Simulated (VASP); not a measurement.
# AlRu (Pm-3m) in VASP: a series of runs

AlRu is run at these levels: PBE; tasks: single point, relaxation of cell and atoms.

Program: VASP 6.6.1. These are calculated values, not measurements. Logs are shortened: lines on timing, memory, paths and dates and some standing lists are left out, and cuts for length are marked.

### Step 1. The cell of the first run

It takes space group Pm-3m (No. 221, cubic). The conventional cell has a = 3.004 Å, b = 3.004 Å, c = 3.004 Å, α = 90.00°, β = 90.00°, γ = 90.00°. Within 3.4 Å of Al (site symmetry m-3m) lie 8 Ru at 2.60 Å and 6 Al at 3.00 Å. Within 3.4 Å of Ru (site symmetry m-3m) lie 8 Al at 2.60 Å and 6 Ru at 3.00 Å.

### Step 2. Single point, PBE

INCAR

```
ALGO = Normal ; EDIFF = 1E-7
ENCUT = 520 ; GGA = PE
ISIF = 2 ; ISMEAR = 0
LASPH = True ; LCHARG = False
LREAL = False ; LWAVE = False
NBANDS = 16 ; NELM = 100
PREC = Accurate ; SIGMA = 0.1
```

KPOINTS

```
k-points
0
Gamma
  14 14 14
```

POSCAR

```
AlRu
1.0
    3.0040315115      0.0000000000      0.0000000000
    0.0000000000      3.0040315115      0.0000000000
    0.0000000000      0.0000000000      3.0040315115
Al Ru
1 1
Direct
    0.0000000000      0.0000000000      0.0000000000
    0.5000000000      0.5000000000      0.5000000000
```

Potentials or basis: VASP PAW PBE potentials, release 64 (Al, Ru_pv).

Command:

```bash
> cat potpaw_PBE.64/Al/POTCAR potpaw_PBE.64/Ru_pv/POTCAR > POTCAR
> mpirun -np 1 vasp_std > vasp.out
```

OUTCAR:

```text
EDIFF = 1E-7
   ENCUT = 520
   GGA = PE
   ISIF = 2
   ISMEAR = 0
   LASPH = True
   LREAL = False
   NELM = 100
   PREC = Accurate

 ion  position               nearest neighbor table
   1  0.000  0.000  0.000-   2 2.60   2 2.60   2 2.60   2 2.60   2 2.60   2 2.60   2 2.60   2 2.60

   2  0.500  0.500  0.500-   1 2.60   1 2.60   1 2.60   1 2.60   1 2.60   1 2.60   1 2.60   1 2.60

  LATTYP: Found a simple cubic cell.
 ALAT       =     3.0040315115

  Lattice vectors:

 A1 = (   3.0040315115,   0.0000000000,   0.0000000000)
 A2 = (   0.0000000000,   3.0040315115,   0.0000000000)
 A3 = (   0.0000000000,   0.0000000000,   3.0040315115)

Analysis of symmetry for initial positions (statically):
=====================================================================
 Subroutine PRICEL returns:
 Original cell was already a primitive cell.

 Routine SETGRP: Setting up the symmetry group for a
 simple cubic supercell.

 Subroutine GETGRP returns: Found 48 space group operations
 (whereof 48 operations were pure point group operations)
 out of a pool of 48 trial point group operations.

The static configuration has the point symmetry O_h .

Analysis of symmetry for dynamics (positions and initial velocities):
=====================================================================
 Subroutine PRICEL returns:
 Original cell was already a primitive cell.

 Routine SETGRP: Setting up the symmetry group for a
 simple cubic supercell.

 Subroutine GETGRP returns: Found 48 space group operations
 (whereof 48 operations were pure point group operations)
 out of a pool of 48 trial point group operations.

The dynamic configuration has the point symmetry O_h .

 Subroutine INISYM returns: Found 48 space group operations
 (whereof 48 operations are pure point group operations),
 and found     1 'primitive' translations

----------------------------------------------------------------------------------------

                                     Primitive cell

  volume of cell :      27.1090

  direct lattice vectors                    reciprocal lattice vectors
     3.004031512  0.000000000  0.000000000     0.332885989  0.000000000  0.000000000
     0.000000000  3.004031512  0.000000000     0.000000000  0.332885989  0.000000000
     0.000000000  0.000000000  3.004031512     0.000000000  0.000000000  0.332885989

  length of vectors
     3.004031512  3.004031512  3.004031512     0.332885989  0.332885989  0.332885989

  position of ions in fractional coordinates (direct lattice)
     0.000000000  0.000000000  0.000000000
     0.500000000  0.500000000  0.500000000

  ion indices of the primitive-cell ions
   primitive index   ion index
                 1           1
                 2           2

----------------------------------------------------------------------------------------

 KPOINTS: k-points

Automatic generation of k-mesh.
 Grid dimensions read from file:
 generate k-points for:   14   14   14

 Generating k-lattice:

  Cartesian coordinates                     Fractional coordinates (reciprocal lattice)
     0.023777571  0.000000000  0.000000000     0.071428571  0.000000000  0.000000000
     0.000000000  0.023777571  0.000000000     0.000000000  0.071428571  0.000000000
     0.000000000  0.000000000  0.023777571     0.000000000  0.000000000  0.071428571

  Length of vectors
     0.023777571  0.023777571  0.023777571

  Shift w.r.t. Gamma in fractional coordinates (k-lattice)
     0.000000000  0.000000000  0.000000000

 Subroutine IBZKPT returns following result:
 ===========================================

 Found    120 irreducible k-points:

 Following reciprocal coordinates:
            Coordinates               Weight
  0.000000  0.000000  0.000000      1.000000
  0.071429  0.000000  0.000000      6.000000
  0.142857  0.000000  0.000000      6.000000
  0.214286  0.000000  0.000000      6.000000
  0.285714  0.000000  0.000000      6.000000
  0.357143  0.000000  0.000000      6.000000
[... 16 lines left out ...]
  0.285714  0.214286  0.000000     24.000000
  0.357143  0.214286  0.000000     24.000000
 [... further k-points ...]
   k-points           NKPTS =    120   k-points in BZ     NKDIM =    120   number of bands    NBANDS=     16
   number of dos      NEDOS =    301   number of ions     NIONS =      2
   total plane-waves  NPLWV =  13824
   dimension x,y,z NGX =    24 NGY =   24 NGZ =   24
   dimension x,y,z NGXF=    48 NGYF=   48 NGZF=   48
   ions per type =               1   1
   NGX,Y,Z   is equivalent  to a cutoff of  13.28, 13.28, 13.28 a.u.
   NGXF,Y,Z  is equivalent  to a cutoff of  26.56, 26.56, 26.56 a.u.
 SYSTEM =  unknown system
   PREC   = accura    normal or accurate (medium, high low for compatibility)
   ISTART =      0    job   : 0-new  1-cont  2-samecut
   ICHARG =      2    charge: 1-file 2-atom 10-const
   ISPIN  =      1    spin polarized calculation?
   LNONCOLLINEAR =      F non collinear calculations
   LSORBIT =      F    spin-orbit coupling
   LASPH  =      T    aspherical Exc in radial PAW
   ENCUT  =  520.0 eV  38.22 Ry    6.18 a.u.   5.59  5.59  5.59*2*pi/ulx,y,z
   NELM   =    100;   NELMIN=  2; NELMDL= -5     # of ELM steps
   EDIFF  = 0.1E-06   stopping-criterion for ELM
   LREAL  =      F    real-space projection
   EDIFFG = 0.1E-05   stopping-criterion for IOM
   NSW    =      0    number of steps for IOM
   IBRION =     -1    ionic relax: 0-MD 1-quasi-New 2-CG
   NFREE  =      0    steps in history (QN), initial steepest desc. (CG)
   ISIF   =      2    stress and relaxation
   ISYM   =      2    0-nonsym 1-usesym 2-fastsym
   POTIM  = 0.5000    time-step for ionic-motion
   TEBEG  =    0.0;   TEEND  =   0.0 temperature during run
   PSTRESS=    0.0 pullay stress
   NELECT =      17.0000    total number of electrons
   NUPDOWN=      -1.0000    fix difference up-down
   EMIN   =  10.00;   EMAX   =-10.00  energy-range for DOS
   EFERMI =   0.00;   METHOD = LEGACY
   ISMEAR =     0;   SIGMA  =   0.10  broadening in eV -4-tet -1-fermi 0-gaus
   EFERMI_NEDOS =   21; number of points for ismear=-14 and -15
   IALGO  =     38    algorithm
   IMIX   =      4    mixing-type and parameters
     AMIX     =   0.40;   BMIX     =  1.00
     AMIX_MAG =   1.60;   BMIX_MAG =  1.00
  volume/ion in A,a.u.               =      13.55        91.47
  Fermi-wavevector in a.u.,A,eV,Ry     =   1.401264  2.648005 26.715597  1.963541
  Thomas-Fermi vector in A             =   2.524143
   LORBIT       =      0    0 simple, 1 ext, 2 COOP (PROOUT), +10 PAW based schemes
   GGA     = PE    functional components
   LHFCALC =     F    Hartree Fock is set to
   AEXX    =    0.0000 exact exchange contribution
   IVDW    =     0    specifies the selected vdW correction
   LEPSILON=     F    determine dielectric tensor
   LRPA    =     F    only Hartree local field effects (RPA)
 non-spin polarized calculation
 Gauss-broadening in eV      SIGMA  =   0.10
  energy-cutoff  :      520.00
  volume of cell :       27.11
 maximum number of plane-waves:       742
 NGX is ok and might be reduce to    24
   NGX = 11   NGY = 11   NGZ = 11

 number of electron      16.9999996 magnetization

 Free energy of the ion-electron system (eV)
  ---------------------------------------------------
  ext. energy  EPLUGINS =         0.00000000
  ---------------------------------------------------
  free energy    TOTEN  =       -14.25815705 eV

  energy without entropy =      -14.24831933  energy(sigma->0) =      -14.25323819

 E-fermi :  10.5399     XC(G=0): -12.5025

 val. band max:       10.5248074082   @ k =   0.5000   0.2857   0.1429
 cond. band min:      10.5406840875   @ k =   0.1429   0.0714   0.0714
 fundamental gap:      0.0158766793
 Fermi energy:        10.5399398189

 k-point     1 :       0.0000    0.0000    0.0000
  band No.  band energies     occupation
      1     -31.2196      2.00000
      2     -31.2196      2.00000
      3     -31.2196      2.00000
      4       0.9400      2.00000
      5       7.0454      2.00000
      6       7.0454      2.00000
[... 8 lines left out ...]
     15      22.6696      0.00000
     16      25.4146      0.00000

 k-point     2 :       0.0714    0.0000    0.0000
  band No.  band energies     occupation
      1     -31.2296      2.00000
      2     -31.2188      2.00000
      3     -31.2188      2.00000
      4       1.0371      2.00000
      5       7.0784      2.00000
      6       7.0794      2.00000
[... 8 lines left out ...]
     15      22.6699      0.00000
     16      25.7237      0.00000

 k-point     3 :       0.1429    0.0000    0.0000
  band No.  band energies     occupation
      1     -31.2576      2.00000
      2     -31.2164      2.00000
      3     -31.2164      2.00000
      4       1.3239      2.00000
      5       7.1495      2.00000
      6       7.1768      2.00000
[... 8 lines left out ...]
     15      22.6724      0.00000
     16      26.7036      0.00000

 k-point     4 :       0.2143    0.0000    0.0000
  band No.  band energies     occupation
      1     -31.2977      2.00000
      2     -31.2130      2.00000
      3     -31.2130      2.00000
      4       1.7879      2.00000
      5       7.1707      2.00000
      6       7.3240      2.00000
[... 8 lines left out ...]
     15      23.0377      0.00000
     16      27.5501      0.00000

 k-point     5 :       0.2857    0.0000    0.0000
  band No.  band energies     occupation
      1     -31.3421      2.00000
      2     -31.2092      2.00000
      3     -31.2092      2.00000
      4       2.4094      2.00000
      5       7.0031      2.00000
      6       7.4976      2.00000
[... 8 lines left out ...]
     15      23.3817      0.00000
     16      26.2279      0.00000

 k-point     6 :       0.3571    0.0000    0.0000
  band No.  band energies     occupation
      1     -31.3818      2.00000
      2     -31.2058      2.00000
      3     -31.2058      2.00000
      4       3.1618      2.00000
      5       6.5390      2.00000
      6       7.6645      2.00000
[... 8 lines left out ...]
     15      23.5974      0.00000
     16      24.9444      0.00000

 k-point     7 :       0.4286    0.0000    0.0000
  band No.  band energies     occupation
      1     -31.4091      2.00000
      2     -31.2035      2.00000
      3     -31.2035      2.00000
      4       4.0076      2.00000
      5       5.8117      2.00000
      6       7.7869      2.00000
[... 8 lines left out ...]
     15      23.7047      0.00000
     16      23.7807      0.00000

 k-point     8 :       0.5000    0.0000    0.0000
  band No.  band energies     occupation
      1     -31.4189      2.00000
      2     -31.2026      2.00000
      3     -31.2026      2.00000
      4       4.7674      2.00000
      5       5.0782      2.00000
      6       7.8321      2.00000
[... 8 lines left out ...]
     15      23.1196      0.00000
     16      23.1196      0.00000

 k-point     9 :       0.0714    0.0714    0.0000
  band No.  band energies     occupation
      1     -31.2292      2.00000
      2     -31.2283      2.00000
      3     -31.2179      2.00000
      4       1.1334      2.00000
      5       7.1112      2.00000
      6       7.1152      2.00000
[... 8 lines left out ...]
     15      22.6700      0.00000
     16      26.0038      0.00000
[... 172 lines left out ...]
 k-point    19 :       0.3571    0.1429    0.0000
  band No.  band energies     occupation
      1     -31.3774      2.00000
      2     -31.2425      2.00000
      3     -31.2026      2.00000
      4       3.4511      2.00000
      5       6.6181      2.00000
      6       7.8316      2.00000
[... 8 lines left out ...]
     15      23.5243      0.00000
     16      24.8113      0.00000

 k-point    20 :       0.4286    0.1429    0.0000
  band No.  band energies     occupation
      1     -31.4045      2.00000
      2     -31.2399      2.00000
      3     -31.2002      2.00000
      4       4.2485      2.00000
      5       5.9120      2.00000
      6       7.9798      2.00000
[... 8 lines left out ...]
     15      22.6712      0.00000
     16      23.6656      0.00000

 k-point    21 :       0.5000    0.1429    0.0000
  band No.  band energies     occupation
      1     -31.4141      2.00000
      2     -31.2390      2.00000
      3     -31.1994      2.00000
      4       5.0028      2.00000
      5       5.1807      2.00000
      6       8.0407      2.00000
[... 8 lines left out ...]
     15      22.6710      0.00000
     16      22.6994      0.00000

 k-point    22 :       0.2143    0.2143    0.0000
  band No.  band energies     occupation
      1     -31.2921      2.00000
      2     -31.2877      2.00000
      3     -31.2064      2.00000
      4       2.5639      2.00000
      5       7.3061      2.00000
      6       7.6558      2.00000
[... 8 lines left out ...]
     15      25.0659      0.00000
     16      25.1527      0.00000

 k-point    23 :       0.2857    0.2143    0.0000
  band No.  band energies     occupation
      1     -31.3336      2.00000
      2     -31.2853      2.00000
      3     -31.2026      2.00000
      4       3.1171      2.00000
      5       7.1130      2.00000
      6       7.8513      2.00000
[... 8 lines left out ...]
     15      24.0531      0.00000
     16      25.7434      0.00000

 k-point    24 :       0.3571    0.2143    0.0000
  band No.  band energies     occupation
      1     -31.3726      2.00000
      2     -31.2813      2.00000
      3     -31.1991      2.00000
      4       3.7652      2.00000
      5       6.6689      2.00000
      6       8.0425      2.00000
[... 8 lines left out ...]
     15      22.9645      0.00000
     16      24.7944      0.00000

 [... further k-points ...]

------------------------ aborting loop because EDIFF is reached ----------------------------------------

  FORCE on cell =-STRESS in cart. coord.  units (eV):
  Direction    XX          YY          ZZ          XY          YZ          ZX
  --------------------------------------------------------------------------------------
  -------------------------------------------------------------------------------------
  Total       -0.0065407     -0.0065407     -0.0065407      0.0000000      0.0000000      0.0000000
  in kB       -0.3865627     -0.3865627     -0.3865627      0.0000000      0.0000000      0.0000000
  external PRESSURE =      -0.3865627 kB  Pullay stress =       0.0000000 kB

 VOLUME and BASIS-vectors are now :
 -----------------------------------------------------------------------------
  energy-cutoff  :      520.00
  volume of cell :       27.11
      direct lattice vectors                 reciprocal lattice vectors
     3.004031512  0.000000000  0.000000000     0.332885989  0.000000000  0.000000000
     0.000000000  3.004031512  0.000000000     0.000000000  0.332885989  0.000000000
     0.000000000  0.000000000  3.004031512     0.000000000  0.000000000  0.332885989

 POSITION                                       TOTAL-FORCE (eV/Angst)
 -----------------------------------------------------------------------------------
      0.00000      0.00000      0.00000         0.000000      0.000000      0.000000
      1.50202      1.50202      1.50202         0.000000      0.000000      0.000000
 -----------------------------------------------------------------------------------
    total drift:                                0.000000     -0.000000     -0.000000

  FREE ENERGIE OF THE ION-ELECTRON SYSTEM (eV)
  ---------------------------------------------------
  free  energy   TOTEN  =       -14.2581570482 eV

  energy  without entropy=      -14.2483193316  energy(sigma->0) =      -14.25323819
```

Run time: 46 s. Hardware: 1 thread of AMD EPYC 7R13 (Zen 3), shared host; peak memory 0.14 GiB.

Results:

- Free energy: -14.2582 eV
- Pressure: 0.0 GPa

Levels at points of the mesh, in eV from the Fermi level:
| k point | band 6 | band 7 | band 8 | band 9 | band 10 | band 11 | band 12 | band 13 |
| --- | --- | --- | --- | --- | --- | --- | --- | --- |
| (0.00, 0.00, 0.00) | -3.49 | 0.18 | 0.18 | 0.18 | 6.02 | 6.02 | 6.02 | 10.91 |
| (0.50, 0.00, 0.00) | -2.71 | -1.57 | -1.57 | 0.42 | 2.25 | 7.46 | 10.97 | 10.97 |
| (0.50, 0.50, 0.00) | -1.36 | -1.36 | -1.14 | -1.14 | 1.51 | 5.23 | 6.11 | 10.50 |
| (0.50, 0.50, 0.50) | -4.56 | 1.60 | 1.60 | 2.50 | 4.11 | 4.11 | 4.11 | 8.42 |

(Part 1 of 2 ends here.)
